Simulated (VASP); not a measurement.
# Au (Fm-3m) in VASP: further runs

Au is run at these levels: RPBE; tasks: relaxation of cell and atoms, single point.

Program: VASP 6.6.1. These are calculated values, not measurements. Logs are shortened: lines on timing, memory, paths and dates and some standing lists are left out, and cuts for length are marked.

## Step 1: The cell of the first run

It takes space group Fm-3m (No. 225, cubic). The conventional cell has a = 4.204 Å, b = 4.204 Å, c = 4.204 Å, α = 90.00°, β = 90.00°, γ = 90.00°. Au (site symmetry m-3m) has 12 Au at 2.97 Å within 3.9 Å.

## Step 2: Relaxation of cell and atoms, RPBE

Contents of INCAR:

```
SYSTEM = Au
ALGO = Normal
EDIFF = 1E-7
EDIFFG = -0.005
ENCUT = 500
GGA = RP
GGA_COMPAT = .False.
IBRION = 2
ISIF = 3
ISMEAR = 0
LASPH = .True.
LCHARG = .False.
LREAL = .False.
LWAVE = .False.
NELM = 120
NELMIN = 4
NSW = 100
PREC = Accurate
SIGMA = 0.1
```

Contents of KPOINTS:

```
k-points
0
Gamma
  18 18 18
  0 0 0
```

Contents of POSCAR:

```
Au
1.0
    0.0000000000      2.1021310345      2.1021310345
    2.1021310345      0.0000000000      2.1021310345
    2.1021310345      2.1021310345      0.0000000000
Au
1
Direct
    0.0000000000      0.0000000000      0.0000000000
```

Potentials or basis: VASP PAW PBE potentials, release 64 (Au).

Run with:

```sh
cat potpaw_PBE.64/Au/POTCAR > POTCAR
mpirun -np 1 vasp_std > vasp.out
```

OUTCAR:

```text
SYSTEM = Au
   EDIFF = 1E-7
   EDIFFG = -0.005
   ENCUT = 500
   GGA = RP
   IBRION = 2
   ISIF = 3
   ISMEAR = 0
   LASPH = .True.
   LREAL = .False.
   NELM = 120
   NELMIN = 4
   NSW = 100
   PREC = Accurate

 ion  position               nearest neighbor table
   1  0.000  0.000  0.000-

  LATTYP: Found a face centered cubic cell.
 ALAT       =     4.2042620690

  Lattice vectors:

 A1 = (   0.0000000000,   2.1021310345,   2.1021310345)
 A2 = (   2.1021310345,   0.0000000000,   2.1021310345)
 A3 = (   2.1021310345,   2.1021310345,   0.0000000000)

Analysis of symmetry for initial positions (statically):
=====================================================================
 Subroutine PRICEL returns:
 Original cell was already a primitive cell.

 Routine SETGRP: Setting up the symmetry group for a
 face centered cubic supercell.

 Subroutine GETGRP returns: Found 48 space group operations
 (whereof 48 operations were pure point group operations)
 out of a pool of 48 trial point group operations.

The static configuration has the point symmetry O_h .

Analysis of symmetry for dynamics (positions and initial velocities):
=====================================================================
 Subroutine PRICEL returns:
 Original cell was already a primitive cell.

 Routine SETGRP: Setting up the symmetry group for a
 face centered cubic supercell.

 Subroutine GETGRP returns: Found 48 space group operations
 (whereof 48 operations were pure point group operations)
 out of a pool of 48 trial point group operations.

The dynamic configuration has the point symmetry O_h .

 Subroutine INISYM returns: Found 48 space group operations
 (whereof 48 operations are pure point group operations),
 and found     1 'primitive' translations

----------------------------------------------------------------------------------------

                                     Primitive cell

  volume of cell :      18.5784

  direct lattice vectors                    reciprocal lattice vectors
     0.000000000  2.102131035  2.102131035    -0.237853869  0.237853869  0.237853869
     2.102131035  0.000000000  2.102131035     0.237853869 -0.237853869  0.237853869
     2.102131035  2.102131035  0.000000000     0.237853869  0.237853869 -0.237853869

  length of vectors
     2.972862219  2.972862219  2.972862219     0.411974986  0.411974986  0.411974986

  position of ions in fractional coordinates (direct lattice)
     0.000000000  0.000000000  0.000000000

  ion indices of the primitive-cell ions
   primitive index   ion index
                 1           1

----------------------------------------------------------------------------------------

 KPOINTS: k-points

Automatic generation of k-mesh.
 Grid dimensions read from file:
 generate k-points for:   18   18   18

 Generating k-lattice:

  Cartesian coordinates                     Fractional coordinates (reciprocal lattice)
    -0.013214104  0.013214104  0.013214104     0.055555556  0.000000000  0.000000000
     0.013214104 -0.013214104  0.013214104     0.000000000  0.055555556  0.000000000
     0.013214104  0.013214104 -0.013214104     0.000000000  0.000000000  0.055555556

  Length of vectors
     0.022887499  0.022887499  0.022887499

  Shift w.r.t. Gamma in fractional coordinates (k-lattice)
     0.000000000  0.000000000  0.000000000

 Subroutine IBZKPT returns following result:
 ===========================================

 Found    195 irreducible k-points:

 Following reciprocal coordinates:
            Coordinates               Weight
  0.000000  0.000000  0.000000      1.000000
  0.055556  0.000000  0.000000      8.000000
  0.111111  0.000000  0.000000      8.000000
  0.166667  0.000000  0.000000      8.000000
  0.222222  0.000000  0.000000      8.000000
  0.277778  0.000000  0.000000      8.000000
[... 16 lines left out ...]
 -0.277778  0.055556  0.000000     24.000000
 -0.222222  0.055556  0.000000     24.000000
 [... further k-points ...]
   k-points           NKPTS =    195   k-points in BZ     NKDIM =    195   number of bands    NBANDS=      9
   number of dos      NEDOS =    301   number of ions     NIONS =      1
   total plane-waves  NPLWV =  13824
   dimension x,y,z NGX =    24 NGY =   24 NGZ =   24
   dimension x,y,z NGXF=    48 NGYF=   48 NGZF=   48
   ions per type =               1
   NGX,Y,Z   is equivalent  to a cutoff of  13.42, 13.42, 13.42 a.u.
   NGXF,Y,Z  is equivalent  to a cutoff of  26.84, 26.84, 26.84 a.u.
 SYSTEM =  Au
   PREC   = accura    normal or accurate (medium, high low for compatibility)
   ISTART =      0    job   : 0-new  1-cont  2-samecut
   ICHARG =      2    charge: 1-file 2-atom 10-const
   ISPIN  =      1    spin polarized calculation?
   LNONCOLLINEAR =      F non collinear calculations
   LSORBIT =      F    spin-orbit coupling
   LASPH  =      T    aspherical Exc in radial PAW
   ENCUT  =  500.0 eV  36.75 Ry    6.06 a.u.   5.42  5.42  5.42*2*pi/ulx,y,z
   NELM   =    120;   NELMIN=  4; NELMDL= -5     # of ELM steps
   EDIFF  = 0.1E-06   stopping-criterion for ELM
   LREAL  =      F    real-space projection
   EDIFFG = -.5E-02   stopping-criterion for IOM
   NSW    =    100    number of steps for IOM
   IBRION =      2    ionic relax: 0-MD 1-quasi-New 2-CG
   NFREE  =      1    steps in history (QN), initial steepest desc. (CG)
   ISIF   =      3    stress and relaxation
   ISYM   =      2    0-nonsym 1-usesym 2-fastsym
   POTIM  = 0.5000    time-step for ionic-motion
   TEBEG  =    0.0;   TEEND  =   0.0 temperature during run
   PSTRESS=    0.0 pullay stress
   NELECT =      11.0000    total number of electrons
   NUPDOWN=      -1.0000    fix difference up-down
   EMIN   =  10.00;   EMAX   =-10.00  energy-range for DOS
   EFERMI =   0.00;   METHOD = LEGACY
   ISMEAR =     0;   SIGMA  =   0.10  broadening in eV -4-tet -1-fermi 0-gaus
   EFERMI_NEDOS =   21; number of points for ismear=-14 and -15
   IALGO  =     38    algorithm
   IMIX   =      4    mixing-type and parameters
     AMIX     =   0.40;   BMIX     =  1.00
     AMIX_MAG =   1.60;   BMIX_MAG =  1.00
  volume/ion in A,a.u.               =      18.58       125.37
  Fermi-wavevector in a.u.,A,eV,Ry     =   1.374683  2.597774 25.711661  1.889754
  Thomas-Fermi vector in A             =   2.500087
   LORBIT       =      0    0 simple, 1 ext, 2 COOP (PROOUT), +10 PAW based schemes
   GGA     = RP    functional components
   LHFCALC =     F    Hartree Fock is set to
   AEXX    =    0.0000 exact exchange contribution
   IVDW    =     0    specifies the selected vdW correction
   LEPSILON=     F    determine dielectric tensor
   LRPA    =     F    only Hartree local field effects (RPA)
 conjugate gradient relaxation of ions
 non-spin polarized calculation
 Gauss-broadening in eV      SIGMA  =   0.10
  energy-cutoff  :      500.00
  volume of cell :       18.58
 maximum number of plane-waves:       495
 NGX is ok and might be reduce to    24

--------------------------------------- Ionic step        1  -------------------------------------------

 number of electron      10.9999999 magnetization

 Free energy of the ion-electron system (eV)
  ---------------------------------------------------
  ext. energy  EPLUGINS =         0.00000000
  ---------------------------------------------------
  free energy    TOTEN  =        -2.63786474 eV

  energy without entropy =       -2.63662413  energy(sigma->0) =       -2.63724443

------------------------ aborting loop because EDIFF is reached ----------------------------------------

  FORCE on cell =-STRESS in cart. coord.  units (eV):
  Direction    XX          YY          ZZ          XY          YZ          ZX
  --------------------------------------------------------------------------------------
  -------------------------------------------------------------------------------------
  Total       -0.0849287     -0.0849287     -0.0849287     -0.0000000     -0.0000000     -0.0000000
  in kB       -7.3241285     -7.3241285     -7.3241285     -0.0000000     -0.0000000     -0.0000000
  external PRESSURE =      -7.3241285 kB  Pullay stress =       0.0000000 kB
[... 55 lines left out ...]
  energy  without entropy=       -2.6366345408  energy(sigma->0) =       -2.63724881

--------------------------------------- Ionic step        3  -------------------------------------------

 number of electron      10.9999999 magnetization

 Free energy of the ion-electron system (eV)
  ---------------------------------------------------
  ext. energy  EPLUGINS =         0.00000000
  ---------------------------------------------------
  free energy    TOTEN  =        -2.63813060 eV

  energy without entropy =       -2.63689954  energy(sigma->0) =       -2.63751507

 E-fermi :   8.2542     XC(G=0): -12.1460

 val. band max:        8.2296310028   @ k =   0.5000   0.2778   0.1111
 cond. band min:       8.2970355869   @ k =   0.5000   0.1667   0.0556
 fundamental gap:      0.0674045841
 Fermi energy:         8.2542328131

 k-point     1 :       0.0000    0.0000    0.0000
  band No.  band energies     occupation
      1      -0.6958      2.00000
      2       4.0136      2.00000
      3       4.0136      2.00000
      4       4.0136      2.00000
      5       5.3191      2.00000
      6       5.3191      2.00000
      7      22.8940      0.00000
      8      26.4625      0.00000
      9      26.4625      0.00000
[... 265 lines left out ...]
 k-point    24 :      -0.2222    0.0556    0.0000
  band No.  band energies     occupation
      1       0.9845      2.00000
      2       3.8065      2.00000
      3       4.2848      2.00000
      4       4.3137      2.00000
      5       5.2482      2.00000
      6       5.6645      2.00000
      7      19.3823      0.00000
      8      23.7194      0.00000
      9      26.0942      0.00000

 [... further k-points ...]
[... 5 lines left out ...]
  --------------------------------------------------------------------------------------
  -------------------------------------------------------------------------------------
  Total        0.0019570      0.0019570      0.0019570     -0.0000000      0.0000000     -0.0000000
  in kB        0.1698182      0.1698182      0.1698182     -0.0000000      0.0000000     -0.0000000
  external PRESSURE =       0.1698182 kB  Pullay stress =       0.0000000 kB
[... 16 lines left out ...]
  FREE ENERGIE OF THE ION-ELECTRON SYSTEM (eV)
  ---------------------------------------------------
  free  energy   TOTEN  =        -2.6381305974 eV

  energy  without entropy=       -2.6368995397  energy(sigma->0) =       -2.63751507

 reached required accuracy - stopping structural energy minimisation
```

Wall time 25 s (1 thread of Intel Xeon 8481C, shared host); peak memory 0.17 GiB.

Results:

| Item | Value |
| --- | --- |
| Free energy | -2.6381 eV |
| Relaxed volume | 18.46 Å³/atom |
| Relaxed cell | a = 2.967 Å, b = 2.967 Å, c = 2.967 Å, α = 60.00°, β = 60.00°, γ = 60.00° |
| Space group after relaxing (to 0.1 Å) | Fm-3m (No. 225) |
| Energy gained by relaxing | 0.3 meV/atom |
| Ionic steps | 3 |
| Pressure after relaxing | 0.0 GPa |
| Band gap on the k mesh | zero (an odd number of electrons rules out a gap without spin polarisation) |

The path:
| step | energy change (eV) | largest force (eV/Å) | pressure (GPa) | volume (Å³) |
| --- | --- | --- | --- | --- |
| 1 | 0.0000 | 0.0000 | -0.73 | 18.58 |
| 2 | 0.0000 | 0.0000 | 0.77 | 18.35 |
| 3 | -0.0003 | 0.0000 | 0.02 | 18.46 |

Final structure:
```cif
data_structure
_symmetry_space_group_name_H-M 'P 1'
_symmetry_Int_Tables_number 1
_cell_length_a 2.9667
_cell_length_b 2.9667
_cell_length_c 2.9667
_cell_angle_alpha 60.000
_cell_angle_beta 60.000
_cell_angle_gamma 60.000
_cell_volume 18.46
loop_
_atom_site_label
_atom_site_type_symbol
_atom_site_fract_x
_atom_site_fract_y
_atom_site_fract_z
_atom_site_occupancy
Au1 Au 0.00000 0.00000 0.00000 1
```

Caveat: the PAW data sets were made with another functional, which shifts forces and pressure a little; spin-orbit coupling is left out, which moves the levels of the heavy elements.

## Step 3: Single point, RPBE

This run uses another cell than the first one, of 18.50 Å³/atom.

Contents of INCAR:

```
SYSTEM = Au
ALGO = Normal
EDIFF = 1E-6
ENCUT = 500
GGA = RP
GGA_COMPAT = .False.
ISIF = 2
ISMEAR = 0
LASPH = .True.
LCHARG = .False.
LREAL = .False.
LWAVE = .False.
NBANDS = 12
NELM = 120
PREC = Accurate
SIGMA = 0.1
```

KPOINTS is that of step 2.

Contents of POSCAR:

```
Au
1.0
    0.0000000000      2.0990001194      2.0990001194
    2.0990001194      0.0000000000      2.0990001194
    2.0990001194      2.0990001194      0.0000000000
Au
1
Direct
    0.0000000000      0.0000000000      0.0000000000
```

Potentials or basis: VASP PAW PBE potentials, release 64 (Au).

Run with:

```sh
cat potpaw_PBE.64/Au/POTCAR > POTCAR
mpirun -np 1 vasp_std > vasp.out
```

It took 24 s on 1 thread of Intel Xeon 8481C, shared host; peak memory 0.17 GiB.

Results (log left out):

| Item | Value |
| --- | --- |
| Free energy | -2.6380 eV |
| Pressure | -0.2 GPa |
| Band gap on the k mesh | zero (an odd number of electrons rules out a gap without spin polarisation) |

Levels at points of the mesh, in eV from the Fermi level:
```
           k point  band 2  band 3  band 4  band 5  band 6  band 7  band 8  band 9  band 10  band 11
(0.00, 0.00, 0.00)   -4.23   -4.23   -4.23   -2.93   -2.93   14.64   18.20   18.20    18.20    22.83
(0.50, 0.00, 0.00)   -4.26   -4.26   -1.89   -1.89   -0.50    2.72   14.08   16.60    16.60    23.78
(0.50, 0.50, 0.00)   -6.02   -1.94   -1.62   -1.62    1.33    5.22    9.86    9.86    16.39    18.76
```

Caveat: the PAW data sets were made with another functional, which shifts forces and pressure a little; spin-orbit coupling is left out, which moves the levels of the heavy elements.

The gap in the log of VASP goes by the Fermi energy; the results here count the filled bands.